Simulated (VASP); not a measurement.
# ScAlN2 (R-3m) in VASP: further runs

ScAlN2 is run at these levels: PBE; tasks: single point.

All numbers are computed with VASP 6.6.1; they aren't measurements. Logs are shortened: lines on timing, memory, paths and dates and some standing lists are left out, and cuts for length are marked.

## Step 1: The cell of the first run

Symmetry: R-3m, No. 166, trigonal system. The conventional cell has a = 3.037 Å, b = 3.037 Å, c = 14.746 Å, α = 90.00°, β = 90.00°, γ = 120.00°. Within 2.9 Å of Sc (site symmetry -3m) lie 6 N at 2.20 Å. Within 2.8 Å of Al (site symmetry -3m) lie 6 N at 2.09 Å. N (site symmetry 3m) has 3 Al at 2.09 Å and 3 Sc at 2.20 Å and 3 N at 2.86 Å within 2.9 Å.

## Step 2: Single point, PBE

File INCAR:

```
  PREC = Accurate
  ENCUT = 600
  EDIFF = 1E-6
  ISMEAR = 0
  SIGMA = 0.01
  LREAL = False
  LASPH = True
  NELM = 120
  ALGO = Normal
  ISIF = 2
  LWAVE = False
  LCHARG = False
  GGA = PE
  NBANDS = 20
  GGA_COMPAT = False
```

File KPOINTS:

```
regular mesh
0
Gamma
  4 4 4
```

File POSCAR:

```
ScAlN2
1.0
    1.5184655389      0.8766864876      4.9153867985
   -1.5184655389      0.8766864876      4.9153867985
    0.0000000000     -1.7533729753      4.9153867985
Sc Al N
1 1 2
Direct
    1.0000000000      0.0000000000      0.0000000000
    0.5000000000      0.5000000000      0.5000000000
    0.2433103314      0.2433103314      0.2433103314
    0.7566896686      0.7566896686      0.7566896686
```

Potentials or basis: VASP PAW PBE potentials, release 64 (Sc_sv, Al, N).

Started as:

```sh
$ cat potpaw_PBE.64/Sc_sv/POTCAR potpaw_PBE.64/Al/POTCAR potpaw_PBE.64/N/POTCAR > POTCAR
$ mpirun -np 1 vasp_std > vasp.out
```

OUTCAR:

```text
PREC = Accurate
   ENCUT = 600
   EDIFF = 1E-6
   ISMEAR = 0
   LREAL = False
   LASPH = True
   NELM = 120
   ISIF = 2
   GGA = PE

 ion  position               nearest neighbor table
   1  0.000  0.000  0.000-   4 2.20   4 2.20   3 2.20   3 2.20   4 2.20   3 2.20   2 3.02   2 3.02
                             2 3.02   2 3.02   2 3.02   2 3.02
   2  0.500  0.500  0.500-   3 2.09   3 2.09   4 2.09   4 2.09   3 2.09   4 2.09   1 3.02   1 3.02
                             1 3.02   1 3.02   1 3.02   1 3.02
   3  0.243  0.243  0.243-   2 2.09   2 2.09   2 2.09   1 2.20   1 2.20   1 2.20
   4  0.757  0.757  0.757-   2 2.09   2 2.09   2 2.09   1 2.20   1 2.20   1 2.20

  LATTYP: Found a trigonal (rhomboedric) cell.
 ALAT       =     5.2187492917
 COS(alpha) =     0.8306804879

  Lattice vectors:

 A1 = (   1.5184655389,   0.8766864876,   4.9153867985)
 A2 = (  -1.5184655389,   0.8766864876,   4.9153867985)
 A3 = (   0.0000000000,  -1.7533729753,   4.9153867985)

Analysis of symmetry for initial positions (statically):
=====================================================================
 Subroutine PRICEL returns:
 Original cell was already a primitive cell.

 Routine SETGRP: Setting up the symmetry group for a
 trigonal (rhombohedral) supercell.

 Subroutine GETGRP returns: Found 12 space group operations
 (whereof 12 operations were pure point group operations)
 out of a pool of 12 trial point group operations.

The static configuration has the point symmetry D_3d.

Analysis of symmetry for dynamics (positions and initial velocities):
=====================================================================
 Subroutine PRICEL returns:
 Original cell was already a primitive cell.

 Routine SETGRP: Setting up the symmetry group for a
 trigonal (rhombohedral) supercell.

 Subroutine GETGRP returns: Found 12 space group operations
 (whereof 12 operations were pure point group operations)
 out of a pool of 12 trial point group operations.

The dynamic configuration has the point symmetry D_3d.

 Subroutine INISYM returns: Found 12 space group operations
 (whereof 12 operations are pure point group operations),
 and found     1 'primitive' translations

----------------------------------------------------------------------------------------

                                     Primitive cell

  volume of cell :      39.2607

  direct lattice vectors                    reciprocal lattice vectors
     1.518465539  0.876686488  4.915386799     0.329279781  0.190109770  0.067814263
    -1.518465539  0.876686488  4.915386799    -0.329279781  0.190109770  0.067814263
     0.000000000 -1.753372975  4.915386799     0.000000000 -0.380219540  0.067814263

  length of vectors
     5.218749292  5.218749292  5.218749292     0.386219721  0.386219721  0.386219721

  position of ions in fractional coordinates (direct lattice)
     0.000000000  0.000000000  0.000000000
     0.500000000  0.500000000  0.500000000
     0.243310331  0.243310331  0.243310331
     0.756689669  0.756689669  0.756689669

  ion indices of the primitive-cell ions
   primitive index   ion index
                 1           1
                 2           2
                 3           3
                 4           4

----------------------------------------------------------------------------------------

 KPOINTS: regular mesh

Automatic generation of k-mesh.
 Grid dimensions read from file:
 generate k-points for:    4    4    4

 Generating k-lattice:

  Cartesian coordinates                     Fractional coordinates (reciprocal lattice)
     0.082319945  0.047527443  0.016953566     0.250000000  0.000000000  0.000000000
    -0.082319945  0.047527443  0.016953566     0.000000000  0.250000000  0.000000000
     0.000000000 -0.095054885  0.016953566     0.000000000  0.000000000  0.250000000

  Length of vectors
     0.096554930  0.096554930  0.096554930

  Shift w.r.t. Gamma in fractional coordinates (k-lattice)
     0.000000000  0.000000000  0.000000000

 Subroutine IBZKPT returns following result:
 ===========================================

 Found     13 irreducible k-points:

 Following reciprocal coordinates:
            Coordinates               Weight
  0.000000  0.000000  0.000000      1.000000
  0.250000  0.000000  0.000000      6.000000
  0.500000  0.000000  0.000000      3.000000
  0.250000  0.250000  0.000000      6.000000
  0.500000  0.250000  0.000000     12.000000
 -0.250000  0.250000  0.000000      6.000000
  0.500000  0.500000  0.000000      3.000000
  0.250000  0.250000  0.250000      2.000000
  0.500000  0.250000  0.250000      6.000000
 -0.250000  0.250000  0.250000      6.000000
  0.500000  0.500000  0.250000      6.000000
 -0.250000  0.500000  0.250000      6.000000
  0.500000  0.500000  0.500000      1.000000
   k-points           NKPTS =     13   k-points in BZ     NKDIM =     13   number of bands    NBANDS=     20
   number of dos      NEDOS =    301   number of ions     NIONS =      4
   total plane-waves  NPLWV =  74088
   dimension x,y,z NGX =    42 NGY =   42 NGZ =   42
   dimension x,y,z NGXF=    84 NGYF=   84 NGZF=   84
   ions per type =               1   1   2
   NGX,Y,Z   is equivalent  to a cutoff of  13.38, 13.38, 13.38 a.u.
   NGXF,Y,Z  is equivalent  to a cutoff of  26.76, 26.76, 26.76 a.u.
 SYSTEM =  unknown system
   PREC   = accura    normal or accurate (medium, high low for compatibility)
   ISTART =      0    job   : 0-new  1-cont  2-samecut
   ICHARG =      2    charge: 1-file 2-atom 10-const
   ISPIN  =      1    spin polarized calculation?
   LNONCOLLINEAR =      F non collinear calculations
   LSORBIT =      F    spin-orbit coupling
   LASPH  =      T    aspherical Exc in radial PAW
   ENCUT  =  600.0 eV  44.10 Ry    6.64 a.u.  10.42 10.42 10.42*2*pi/ulx,y,z
   NELM   =    120;   NELMIN=  2; NELMDL= -5     # of ELM steps
   EDIFF  = 0.1E-05   stopping-criterion for ELM
   LREAL  =      F    real-space projection
   EDIFFG = 0.1E-04   stopping-criterion for IOM
   NSW    =      0    number of steps for IOM
   IBRION =     -1    ionic relax: 0-MD 1-quasi-New 2-CG
   NFREE  =      0    steps in history (QN), initial steepest desc. (CG)
   ISIF   =      2    stress and relaxation
   ISYM   =      2    0-nonsym 1-usesym 2-fastsym
   POTIM  = 0.5000    time-step for ionic-motion
   TEBEG  =    0.0;   TEEND  =   0.0 temperature during run
   PSTRESS=    0.0 pullay stress
   NELECT =      24.0000    total number of electrons
   NUPDOWN=      -1.0000    fix difference up-down
   EMIN   =  10.00;   EMAX   =-10.00  energy-range for DOS
   EFERMI =   0.00;   METHOD = LEGACY
   ISMEAR =     0;   SIGMA  =   0.01  broadening in eV -4-tet -1-fermi 0-gaus
   EFERMI_NEDOS =   21; number of points for ismear=-14 and -15
   IALGO  =     38    algorithm
   IMIX   =      4    mixing-type and parameters
     AMIX     =   0.40;   BMIX     =  1.00
     AMIX_MAG =   1.60;   BMIX_MAG =  1.00
  volume/ion in A,a.u.               =       9.82        66.24
  Fermi-wavevector in a.u.,A,eV,Ry     =   1.389395  2.625577 26.264951  1.930419
  Thomas-Fermi vector in A             =   2.513430
   LORBIT       =      0    0 simple, 1 ext, 2 COOP (PROOUT), +10 PAW based schemes
   GGA     = PE    functional components
   LHFCALC =     F    Hartree Fock is set to
   AEXX    =    0.0000 exact exchange contribution
   IVDW    =     0    specifies the selected vdW correction
   LEPSILON=     F    determine dielectric tensor
   LRPA    =     F    only Hartree local field effects (RPA)
 non-spin polarized calculation
 Gauss-broadening in eV      SIGMA  =   0.01
  energy-cutoff  :      600.00
  volume of cell :       39.26
 maximum number of plane-waves:      1320
 NGX is ok and might be reduce to    42
   NGX = 21   NGY = 21   NGZ = 21

 number of electron      24.0000000 magnetization

 Free energy of the ion-electron system (eV)
  ---------------------------------------------------
  ext. energy  EPLUGINS =         0.00000000
  ---------------------------------------------------
  free energy    TOTEN  =       -32.53826678 eV

  energy without entropy =      -32.53826678  energy(sigma->0) =      -32.53826678

 E-fermi :   7.7584     XC(G=0): -12.0999

 val. band max:        7.7155534843   @ k =   0.0000   0.0000   0.0000
 cond. band min:       8.4349729124   @ k =   0.5000   0.5000   0.0000
 fundamental gap:      0.7194194280
 Fermi energy:         7.7583794428

 k-point     1 :       0.0000    0.0000    0.0000
  band No.  band energies     occupation
      1     -40.6657      2.00000
      2     -19.5010      2.00000
      3     -19.0104      2.00000
      4     -19.0104      2.00000
      5      -8.2235      2.00000
      6      -5.2962      2.00000
[... 12 lines left out ...]
     19      13.4796      0.00000
     20      18.9919      0.00000

 k-point     2 :       0.2500    0.0000    0.0000
  band No.  band energies     occupation
      1     -40.6117      2.00000
      2     -19.4118      2.00000
      3     -19.3868      2.00000
      4     -19.0890      2.00000
      5      -7.2726      2.00000
      6      -5.3013      2.00000
[... 12 lines left out ...]
     19      16.2255      0.00000
     20      17.8615      0.00000

 k-point     3 :       0.5000    0.0000    0.0000
  band No.  band energies     occupation
      1     -40.5570      2.00000
      2     -19.7605      2.00000
      3     -19.2968      2.00000
      4     -19.1662      2.00000
      5      -6.1701      2.00000
      6      -5.0905      2.00000
[... 12 lines left out ...]
     19      17.0262      0.00000
     20      17.8753      0.00000

 k-point     4 :       0.2500    0.2500    0.0000
  band No.  band energies     occupation
      1     -40.6116      2.00000
      2     -19.4158      2.00000
      3     -19.3846      2.00000
      4     -19.0891      2.00000
      5      -7.1557      2.00000
      6      -5.4743      2.00000
[... 176 lines left out ...]
 k-point    12 :      -0.2500    0.5000    0.2500
  band No.  band energies     occupation
      1     -40.5570      2.00000
      2     -19.6159      2.00000
      3     -19.3286      2.00000
      4     -19.2939      2.00000
      5      -6.0398      2.00000
      6      -5.2016      2.00000
[... 12 lines left out ...]
     19      17.5420      0.00000
     20      18.3215      0.00000

 k-point    13 :       0.5000    0.5000    0.5000
  band No.  band energies     occupation
      1     -40.6655      2.00000
      2     -19.5180      2.00000
      3     -19.0106      2.00000
      4     -19.0106      2.00000
      5      -7.4300      2.00000
      6      -6.4748      2.00000
[... 12 lines left out ...]
     19      14.4806      0.00000
     20      18.7218      0.00000

------------------------ aborting loop because EDIFF is reached ----------------------------------------

  FORCE on cell =-STRESS in cart. coord.  units (eV):
  Direction    XX          YY          ZZ          XY          YZ          ZX
  --------------------------------------------------------------------------------------
  -------------------------------------------------------------------------------------
  Total        1.1907712      1.1907712      0.7793584      0.0000000     -0.0000000      0.0000000
  in kB       48.5937830     48.5937830     31.8045738      0.0000000     -0.0000000      0.0000000
  external PRESSURE =      42.9973799 kB  Pullay stress =       0.0000000 kB

 VOLUME and BASIS-vectors are now :
 -----------------------------------------------------------------------------
  energy-cutoff  :      600.00
  volume of cell :       39.26
      direct lattice vectors                 reciprocal lattice vectors
     1.518465539  0.876686488  4.915386799     0.329279781  0.190109770  0.067814263
    -1.518465539  0.876686488  4.915386799    -0.329279781  0.190109770  0.067814263
     0.000000000 -1.753372975  4.915386799     0.000000000 -0.380219540  0.067814263

 POSITION                                       TOTAL-FORCE (eV/Angst)
 -----------------------------------------------------------------------------------
      0.00000      0.00000      0.00000         0.000000     -0.000000     -0.000000
      0.00000     -0.00000      7.37308        -0.000000     -0.000000     -0.000000
      0.00000     -0.00000      3.58789         0.000000      0.000000     -0.021068
      0.00000     -0.00000     11.15827         0.000000     -0.000000      0.021068
 -----------------------------------------------------------------------------------
    total drift:                               -0.000000     -0.000000      0.000000

  FREE ENERGIE OF THE ION-ELECTRON SYSTEM (eV)
  ---------------------------------------------------
  free  energy   TOTEN  =       -32.5382667781 eV

  energy  without entropy=      -32.5382667781  energy(sigma->0) =      -32.53826678
```

It took 40 s on 1 thread of Intel Xeon (Emerald Rapids), shared host; peak memory 0.26 GiB.

What came out:

```yaml
Free_energy: -32.5383 eV
Pressure: 4.3 GPa
Largest_force: 0.021 eV/Å
Band_gap_on_the_k_mesh: 0.72 eV (least direct gap 2.56 eV)
```

Forces on the atoms (eV/Å):
```
Sc   0.000  0.000  0.000
Al   0.000  0.000  0.000
N    0.000  0.000 -0.021
N    0.000  0.000  0.021
```

Stress tensor (GPa, compression positive):
```
4.86 0.00 0.00
0.00 4.86 0.00
0.00 0.00 3.18
```

Caveat: the k points lie up to 0.61 Å⁻¹ apart; semilocal functionals underestimate gaps, and a narrow one can read as zero.

## Step 3: Single point, PBE

File INCAR:

```
SYSTEM = ScAlN2
PREC     = Accurate       ! precision mode
ENCUT    = 600            ! plane-wave cutoff, eV
EDIFF    = 1E-6           ! SCF threshold, eV
ISMEAR   = 0              ! smearing method
SIGMA    = 0.01           ! smearing width, eV
LREAL    = .False.        ! projectors in reciprocal space
LASPH    = .True.         ! aspherical terms in the spheres
NELM     = 120            ! most SCF steps
ALGO     = Normal         ! electronic algorithm
ISIF     = 2              ! what is computed and relaxed
LWAVE    = .False.        ! write WAVECAR
LCHARG   = .False.        ! write CHGCAR
GGA      = PE             ! functional
NBANDS   = 20             ! bands
GGA_COMPAT= .False.
```

File KPOINTS:

```
regular mesh
0
Gamma
  4 4 4
  0 0 0
```

POSCAR is that of step 2.

Potentials or basis: VASP PAW PBE potentials, release 64 (Sc_sv, Al, N).

Started as:

```sh
$ cat potpaw_PBE.64/Sc_sv/POTCAR potpaw_PBE.64/Al/POTCAR potpaw_PBE.64/N/POTCAR > POTCAR
$ mpirun -np 1 vasp_std > vasp.out
```

It took 34 s on 1 thread of Intel Xeon 8481C, shared host; peak memory 0.26 GiB.

It converged, with:

* Free energy: -32.5383 eV
* Pressure: 4.3 GPa
* Largest force: 0.021 eV/Å
* Band gap on the k mesh: 0.72 eV (least direct gap 2.56 eV)

Forces in eV/Å, atoms in the order of the input:
```
Sc   0.000  0.000  0.000
Al   0.000  0.000  0.000
N    0.000  0.000 -0.021
N    0.000  0.000  0.021
```

Stress tensor (GPa, compression positive):
```
4.86 0.00 0.00
0.00 4.86 0.00
0.00 0.00 3.18
```

Levels at points of the mesh, in eV from the valence-band top:
| k point | band 8 | band 9 | band 10 | band 11 | band 12 | band 13 | band 14 | band 15 | band 16 | band 17 |
| --- | --- | --- | --- | --- | --- | --- | --- | --- | --- | --- |
| (0.00, 0.00, 0.00) | -2.34 | -2.34 | -0.35 | -0.35 | 0.00 | 3.02 | 3.20 | 3.20 | 5.06 | 5.52 |
| (0.50, 0.00, 0.00) | -5.74 | -4.02 | -3.18 | -1.81 | -1.09 | 2.08 | 5.28 | 5.45 | 5.80 | 6.55 |
| (0.50, 0.50, 0.00) | -5.17 | -2.28 | -2.27 | -2.25 | -1.84 | 0.72 | 4.88 | 5.27 | 6.54 | 6.59 |
| (0.50, 0.50, 0.50) | -3.20 | -1.96 | -1.96 | -0.93 | -0.93 | 2.96 | 3.36 | 3.36 | 5.44 | 5.44 |

Caveat: the k points lie up to 0.61 Å⁻¹ apart; semilocal functionals underestimate gaps, and a narrow one can read as zero. A k mesh can miss the band edges.
